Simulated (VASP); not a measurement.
# CoSi2 (Fm-3m) in VASP: notebook

The runs below take CoSi2 through single point, with PBEsol.

Everything below comes from runs of VASP 6.6.1. Logs are shortened: lines on timing, memory, paths and dates and some standing lists are left out, and cuts for length are marked.

## 1. The cell of the first run

The structure is cubic, space group Fm-3m (No. 225). Conventional cell: a = 5.312 Å, b = 5.312 Å, c = 5.312 Å, α = 90.00°, β = 90.00°, γ = 90.00°. Co (site symmetry m-3m) has 8 Si at 2.30 Å within 3.0 Å. Si (site symmetry -43m) has 4 Co at 2.30 Å and 6 Si at 2.66 Å within 3.0 Å.

## 2. Single point, PBEsol

INCAR reads:

```
ALGO     = Normal         # electronic algorithm
EDIFF    = 1E-6           # SCF threshold, eV
ENCUT    = 520            # plane-wave cutoff, eV
GGA      = PS             # functional
ISIF     = 2              # what is computed and relaxed
ISMEAR   = 0              # smearing method
LASPH    = T              # aspherical terms in the spheres
LCHARG   = F              # write CHGCAR
LREAL    = F              # projectors in reciprocal space
LWAVE    = F              # write WAVECAR
NBANDS   = 16             # bands
NELM     = 60             # most SCF steps
PREC     = Accurate       # precision mode
SIGMA    = 0.1            # smearing width, eV
```

KPOINTS reads:

```
k-points
0
Gamma
  14 14 14
```

POSCAR reads:

```
CoSi2
1.0
    0.0000000000      2.6562384327      2.6562384327
    2.6562384327      0.0000000000      2.6562384327
    2.6562384327      2.6562384327      0.0000000000
Co Si
1 2
Direct
    0.0000000000      0.0000000000      0.0000000000
    0.2500000000      0.2500000000      0.2500000000
    0.7500000000      0.7500000000      0.7500000000
```

Potentials or basis: VASP PAW PBE potentials, release 64 (Co, Si).

Command:

```bash
> cat potpaw_PBE.64/Co/POTCAR potpaw_PBE.64/Si/POTCAR > POTCAR
> mpirun -np 1 vasp_std > vasp.out
```

OUTCAR:

```text
EDIFF = 1E-6
   ENCUT = 520
   GGA = PS
   ISIF = 2
   ISMEAR = 0
   LASPH = T
   LREAL = F
   NELM = 60
   PREC = Accurate

 ion  position               nearest neighbor table
   1  0.000  0.000  0.000-   3 2.30   3 2.30   3 2.30   2 2.30   2 2.30   2 2.30   3 2.30   2 2.30

   2  0.250  0.250  0.250-   1 2.30   1 2.30   1 2.30   1 2.30   3 2.66   3 2.66   3 2.66   3 2.66
                             3 2.66   3 2.66
   3  0.750  0.750  0.750-   1 2.30   1 2.30   1 2.30   1 2.30   2 2.66   2 2.66   2 2.66   2 2.66
                             2 2.66   2 2.66

  LATTYP: Found a face centered cubic cell.
 ALAT       =     5.3124768654

  Lattice vectors:

 A1 = (   0.0000000000,   2.6562384327,   2.6562384327)
 A2 = (   2.6562384327,   0.0000000000,   2.6562384327)
 A3 = (   2.6562384327,   2.6562384327,   0.0000000000)

Analysis of symmetry for initial positions (statically):
=====================================================================
 Subroutine PRICEL returns:
 Original cell was already a primitive cell.

 Routine SETGRP: Setting up the symmetry group for a
 face centered cubic supercell.

 Subroutine GETGRP returns: Found 48 space group operations
 (whereof 48 operations were pure point group operations)
 out of a pool of 48 trial point group operations.

The static configuration has the point symmetry O_h .

Analysis of symmetry for dynamics (positions and initial velocities):
=====================================================================
 Subroutine PRICEL returns:
 Original cell was already a primitive cell.

 Routine SETGRP: Setting up the symmetry group for a
 face centered cubic supercell.

 Subroutine GETGRP returns: Found 48 space group operations
 (whereof 48 operations were pure point group operations)
 out of a pool of 48 trial point group operations.

The dynamic configuration has the point symmetry O_h .

 Subroutine INISYM returns: Found 48 space group operations
 (whereof 48 operations are pure point group operations),
 and found     1 'primitive' translations

----------------------------------------------------------------------------------------

                                     Primitive cell

  volume of cell :      37.4827

  direct lattice vectors                    reciprocal lattice vectors
     0.000000000  2.656238433  2.656238433    -0.188236114  0.188236114  0.188236114
     2.656238433  0.000000000  2.656238433     0.188236114 -0.188236114  0.188236114
     2.656238433  2.656238433  0.000000000     0.188236114  0.188236114 -0.188236114

  length of vectors
     3.756488416  3.756488416  3.756488416     0.326034513  0.326034513  0.326034513

  position of ions in fractional coordinates (direct lattice)
     0.000000000  0.000000000  0.000000000
     0.250000000  0.250000000  0.250000000
     0.750000000  0.750000000  0.750000000

  ion indices of the primitive-cell ions
   primitive index   ion index
                 1           1
                 2           2
                 3           3

----------------------------------------------------------------------------------------

 KPOINTS: k-points

Automatic generation of k-mesh.
 Grid dimensions read from file:
 generate k-points for:   14   14   14

 Generating k-lattice:

  Cartesian coordinates                     Fractional coordinates (reciprocal lattice)
    -0.013445437  0.013445437  0.013445437     0.071428571  0.000000000  0.000000000
     0.013445437 -0.013445437  0.013445437     0.000000000  0.071428571  0.000000000
     0.013445437  0.013445437 -0.013445437     0.000000000  0.000000000  0.071428571

  Length of vectors
     0.023288179  0.023288179  0.023288179

  Shift w.r.t. Gamma in fractional coordinates (k-lattice)
     0.000000000  0.000000000  0.000000000

 Subroutine IBZKPT returns following result:
 ===========================================

 Found    104 irreducible k-points:

 Following reciprocal coordinates:
            Coordinates               Weight
  0.000000  0.000000  0.000000      1.000000
  0.071429  0.000000  0.000000      8.000000
  0.142857  0.000000  0.000000      8.000000
  0.214286  0.000000  0.000000      8.000000
  0.285714  0.000000  0.000000      8.000000
  0.357143  0.000000  0.000000      8.000000
[... 16 lines left out ...]
  0.214286  0.142857  0.000000     24.000000
  0.285714  0.142857  0.000000     24.000000
 [... further k-points ...]
   k-points           NKPTS =    104   k-points in BZ     NKDIM =    104   number of bands    NBANDS=     16
   number of dos      NEDOS =    301   number of ions     NIONS =      3
   total plane-waves  NPLWV =  21952
   dimension x,y,z NGX =    28 NGY =   28 NGZ =   28
   dimension x,y,z NGXF=    56 NGYF=   56 NGZF=   56
   ions per type =               1   2
   NGX,Y,Z   is equivalent  to a cutoff of  12.39, 12.39, 12.39 a.u.
   NGXF,Y,Z  is equivalent  to a cutoff of  24.78, 24.78, 24.78 a.u.
 SYSTEM =  unknown system
[... 62 lines left out ...]
 Fermi energy:        10.3462862820

 k-point     1 :       0.0000    0.0000    0.0000
  band No.  band energies     occupation
      1      -2.9803      2.00000
      2       6.1376      2.00000
      3       6.1376      2.00000
      4       6.1376      2.00000
      5       8.3430      2.00000
      6       8.3430      2.00000
[... 8 lines left out ...]
     15      16.0937      0.00000
     16      16.0937      0.00000

 k-point     2 :       0.0714    0.0000    0.0000
  band No.  band energies     occupation
      1      -2.9013      2.00000
      2       5.9512      2.00000
      3       6.1659      2.00000
      4       6.1659      2.00000
      5       8.3183      2.00000
      6       8.3183      2.00000
[... 8 lines left out ...]
     15      15.8069      0.00000
     16      15.9428      0.00000

 k-point     3 :       0.1429    0.0000    0.0000
  band No.  band energies     occupation
      1      -2.6651      2.00000
      2       5.4363      2.00000
      3       6.2455      2.00000
      4       6.2455      2.00000
      5       8.2591      2.00000
      6       8.2591      2.00000
[... 8 lines left out ...]
     15      15.7072      0.00000
     16      16.3789      0.00000

 k-point     4 :       0.2143    0.0000    0.0000
  band No.  band energies     occupation
      1      -2.2753      2.00000
      2       4.6771      2.00000
      3       6.3595      2.00000
      4       6.3595      2.00000
      5       8.2054      2.00000
      6       8.2054      2.00000
[... 8 lines left out ...]
     15      16.5336      0.00000
     16      17.4518      0.00000

 k-point     5 :       0.2857    0.0000    0.0000
  band No.  band energies     occupation
      1      -1.7380      2.00000
      2       3.7520      2.00000
      3       6.4781      2.00000
      4       6.4781      2.00000
      5       8.2106      2.00000
      6       8.2106      2.00000
[... 8 lines left out ...]
     15      17.6084      0.00000
     16      18.4771      0.00000

 k-point     6 :       0.3571    0.0000    0.0000
  band No.  band energies     occupation
      1      -1.0639      2.00000
      2       2.7391      2.00000
      3       6.5682      2.00000
      4       6.5682      2.00000
      5       8.3173      2.00000
      6       8.3173      2.00000
[... 8 lines left out ...]
     15      18.8037      0.00000
     16      19.5672      0.00000
[... 267 lines left out ...]
 k-point    21 :      -0.0714    0.0714    0.0000
  band No.  band energies     occupation
      1      -2.7698      2.00000
      2       5.7022      2.00000
      3       6.1361      2.00000
      4       6.2462      2.00000
      5       8.2182      2.00000
      6       8.3409      2.00000
[... 8 lines left out ...]
     15      16.0235      0.00000
     16      16.3466      0.00000

 k-point    22 :       0.1429    0.1429    0.0000
  band No.  band energies     occupation
      1      -2.5601      2.00000
      2       5.5270      2.00000
      3       6.1629      2.00000
      4       6.1629      2.00000
      5       7.9274      2.00000
      6       8.4503      2.00000
[... 8 lines left out ...]
     15      16.8534      0.00000
     16      16.8534      0.00000

 k-point    23 :       0.2143    0.1429    0.0000
  band No.  band energies     occupation
      1      -2.2739      2.00000
      2       5.0994      2.00000
      3       6.2028      2.00000
      4       6.2422      2.00000
      5       7.6989      2.00000
      6       8.4893      2.00000
[... 8 lines left out ...]
     15      17.7394      0.00000
     16      17.8694      0.00000

 k-point    24 :       0.2857    0.1429    0.0000
  band No.  band energies     occupation
      1      -1.8370      2.00000
      2       4.4079      2.00000
      3       6.2826      2.00000
      4       6.3535      2.00000
      5       7.5015      2.00000
      6       8.5283      2.00000
[... 8 lines left out ...]
     15      18.7538      0.00000
     16      19.0389      0.00000

 [... further k-points ...]

------------------------ aborting loop because EDIFF is reached ----------------------------------------

  FORCE on cell =-STRESS in cart. coord.  units (eV):
  Direction    XX          YY          ZZ          XY          YZ          ZX
  --------------------------------------------------------------------------------------
  -------------------------------------------------------------------------------------
  Total        0.0065771      0.0065771      0.0065771      0.0000000     -0.0000000     -0.0000000
  in kB        0.2811337      0.2811337      0.2811337      0.0000000     -0.0000000     -0.0000000
  external PRESSURE =       0.2811337 kB  Pullay stress =       0.0000000 kB

 VOLUME and BASIS-vectors are now :
 -----------------------------------------------------------------------------
  energy-cutoff  :      520.00
  volume of cell :       37.48
      direct lattice vectors                 reciprocal lattice vectors
     0.000000000  2.656238433  2.656238433    -0.188236114  0.188236114  0.188236114
     2.656238433  0.000000000  2.656238433     0.188236114 -0.188236114  0.188236114
     2.656238433  2.656238433  0.000000000     0.188236114  0.188236114 -0.188236114

 POSITION                                       TOTAL-FORCE (eV/Angst)
 -----------------------------------------------------------------------------------
      0.00000      0.00000      0.00000         0.000000      0.000000      0.000000
      1.32812      1.32812      1.32812        -0.000000     -0.000000     -0.000000
      3.98436      3.98436      3.98436         0.000000      0.000000      0.000000
 -----------------------------------------------------------------------------------
    total drift:                               -0.000000     -0.000000      0.000000

  FREE ENERGIE OF THE ION-ELECTRON SYSTEM (eV)
  ---------------------------------------------------
  free  energy   TOTEN  =       -20.9844014911 eV

  energy  without entropy=      -20.9792708110  energy(sigma->0) =      -20.98183615
```

Run time: 39 s. Hardware: 1 thread of AMD EPYC 9R14 (Zen 4), shared host; peak memory 0.17 GiB.

Results:

- Free energy: -20.9844 eV
- Pressure: 0.0 GPa
- Band gap on the k mesh: zero (an odd number of electrons rules out a gap without spin polarisation)

Levels at points of the mesh, in eV from the Fermi level:
```
           k point  band 7  band 8  band 9  band 10  band 11  band 12
(0.00, 0.00, 0.00)    1.02    3.42    3.42     3.42     3.51     3.51
(0.50, 0.00, 0.00)   -1.72   -0.49   -0.49     2.72     3.48     3.48
(0.50, 0.50, 0.00)   -2.06   -2.02   -1.40     1.67     2.87     8.60
```

Caveat: the PAW data sets were made with another functional, which shifts forces and pressure a little; the run has no spin polarisation. Spin polarisation is off, so any magnetic state and its effect on volume and gap are missing.

## 3. Single point, PBEsol

INCAR reads:

```
SYSTEM = CoSi2
PREC = Accurate
ENCUT = 520
EDIFF = 1E-7
ISMEAR = 0
SIGMA = 0.1
LREAL = .False.
LASPH = .True.
NELM = 100
ALGO = Normal
ISIF = 2
LWAVE = .False.
LCHARG = .False.
GGA = PS
NBANDS = 16
```

KPOINTS reads:

```
Automatic mesh
0
Gamma
  14 14 14
  0 0 0
```

POSCAR is that of step 2.

Potentials or basis: VASP PAW PBE potentials, release 64 (Co, Si).

Command:

```bash
> cat potpaw_PBE.64/Co/POTCAR potpaw_PBE.64/Si/POTCAR > POTCAR
> mpirun -np 1 vasp_std > vasp.out
```

Wall time 42 s (1 thread of AMD EPYC 9R14 (Zen 4), shared host); peak memory 0.16 GiB.

Results (log left out):

| Quantity | Value |
| --- | --- |
| Free energy | -20.9844 eV |
| Pressure | 0.1 GPa |
| Band gap on the k mesh | zero (an odd number of electrons rules out a gap without spin polarisation) |

Levels at points of the mesh, in eV from the Fermi level:
```
           k point  band 6  band 7  band 8  band 9  band 10  band 11  band 12  band 13
(0.00, 0.00, 0.00)   -2.00    1.02    3.42    3.42     3.42     3.51     3.51     3.51
(0.50, 0.00, 0.00)   -1.72   -1.72   -0.49   -0.49     2.72     3.48     3.48     4.55
(0.50, 0.50, 0.00)   -2.06   -2.06   -2.02   -1.40     1.67     2.87     8.60     9.83
```

Caveat: the PAW data sets were made with another functional, which shifts forces and pressure a little; the run has no spin polarisation. Spin polarisation is off, so any magnetic state and its effect on volume and gap are missing.

## 4. Single point, PBEsol

This run uses another cell than the first one, of 12.80 Å³/atom.

INCAR reads:

```
SYSTEM = CoSi2
ALGO = Normal
EDIFF = 1E-6
ENCUT = 520
GGA = PS
ISIF = 2
ISMEAR = 0
LASPH = .True.
LCHARG = .True.
LELF = .True.
LREAL = .False.
LVHAR = .True.
LWAVE = .False.
NBANDS = 16
NELM = 80
PREC = Accurate
SIGMA = 0.1
```

KPOINTS reads:

```
k-points
0
Gamma
  14 14 14
  0 0 0
```

POSCAR reads:

```
CoSi2
1.0
    0.0000000000      2.6780000000      2.6780000000
    2.6780000000      0.0000000000      2.6780000000
    2.6780000000      2.6780000000      0.0000000000
Co Si
1 2
Direct
    0.0000000000      0.0000000000      0.0000000000
    0.2500000000      0.2500000000      0.2500000000
    0.7500000000      0.7500000000      0.7500000000
```

Command:

```bash
> cat potpaw_PBE.64/Co/POTCAR potpaw_PBE.64/Si/POTCAR > POTCAR
> mpirun -np 1 vasp_std > vasp.out
```

Wall time 38 s (1 thread of AMD EPYC 9R14 (Zen 4), shared host); peak memory 0.17 GiB.

Results (log left out):

| Item | Value |
| --- | --- |
| Free energy | -20.9716 eV |
| Pressure | -4.5 GPa |
| Band gap on the k mesh | zero (an odd number of electrons rules out a gap without spin polarisation) |

Levels at points of the mesh, in eV from the Fermi level:
```tsv
k point	band 7	band 8	band 9	band 10	band 11	band 12
(0.00, 0.00, 0.00)	0.77	3.41	3.41	3.41	3.41	3.41
(0.50, 0.00, 0.00)	-1.65	-0.48	-0.48	2.64	3.41	3.41
(0.50, 0.50, 0.00)	-1.99	-1.94	-1.34	1.56	2.86	8.57
```

Caveat: the cell stands under tension; the PAW data sets were made with another functional, which shifts forces and pressure a little; the run has no spin polarisation. Spin polarisation is off, so any magnetic state and its effect on volume and gap are missing.

## 5. Single point, PBEsol (12.87 Å³/atom)

This run uses another cell than the first one, of 12.87 Å³/atom.

INCAR reads:

```
  ALGO = Normal
  EDIFF = 1E-6
  ENCUT = 520
  GGA = PS
  ISIF = 2
  ISMEAR = 0
  LASPH = True
  LCHARG = False
  LREAL = False
  LWAVE = False
  NBANDS = 16
  NELM = 80
  PREC = Accurate
  SIGMA = 0.1
```

KPOINTS reads:

```
k-points
0
Gamma
  14 14 14
```

POSCAR reads:

```
CoSi2
1.0
    0.0000000000      2.6825395336      2.6825395336
    2.6825395336      0.0000000000      2.6825395336
    2.6825395336      2.6825395336      0.0000000000
Co Si
1 2
Direct
    0.0000000000      0.0000000000      0.0000000000
    0.2500000000      0.2500000000      0.2500000000
    0.7500000000      0.7500000000      0.7500000000
```

Command:

```bash
> cat potpaw_PBE.64/Co/POTCAR potpaw_PBE.64/Si/POTCAR > POTCAR
> mpirun -np 1 vasp_std > vasp.out
```

Wall time 38 s (1 thread of AMD EPYC 9R14 (Zen 4), shared host); peak memory 0.17 GiB.

The run converged. Its results:

```
Free energy            : -20.9657 eV
Pressure               : -5.4 GPa
Band gap on the k mesh : zero (an odd number of electrons rules out a gap without spin polarisation)
```

Levels at points of the mesh, in eV from the Fermi level:
```csv
k point,band 7,band 8,band 9,band 10,band 11,band 12
"(0.00, 0.00, 0.00)",0.73,3.39,3.39,3.39,3.41,3.41
"(0.50, 0.00, 0.00)",-1.63,-0.47,-0.47,2.62,3.39,3.39
"(0.50, 0.50, 0.00)",-1.97,-1.93,-1.33,1.54,2.86,8.57
```

Caveat: the cell stands under tension; the PAW data sets were made with another functional, which shifts forces and pressure a little; the run has no spin polarisation.

## 6. The runs side by side

| cell | gap on the mesh (eV) | pressure (GPa) |
| --- | --- | --- |
| a = 3.756 Å, angles 60.0°, 3 atoms | none | 0.1 |
| a = 3.787 Å, angles 60.0°, 3 atoms | none | -4.5 |
| a = 3.794 Å, angles 60.0°, 3 atoms | none | -5.4 |

Alike in all rows: task single point; level PBEsol; potentials or basis VASP PAW PBE potentials, release 64 (Co, Si); no spin polarisation; k mesh 14 × 14 × 14; cutoff (eV) 520; smearing gaussian 0.1 eV.

Caveats: the PAW data sets were made with another functional, which shifts forces and pressure a little; the run has no spin polarisation; the cell stands under tension (at least some runs).

Total energies depend on the potentials used, so only differences within one code and one set of settings carry meaning.
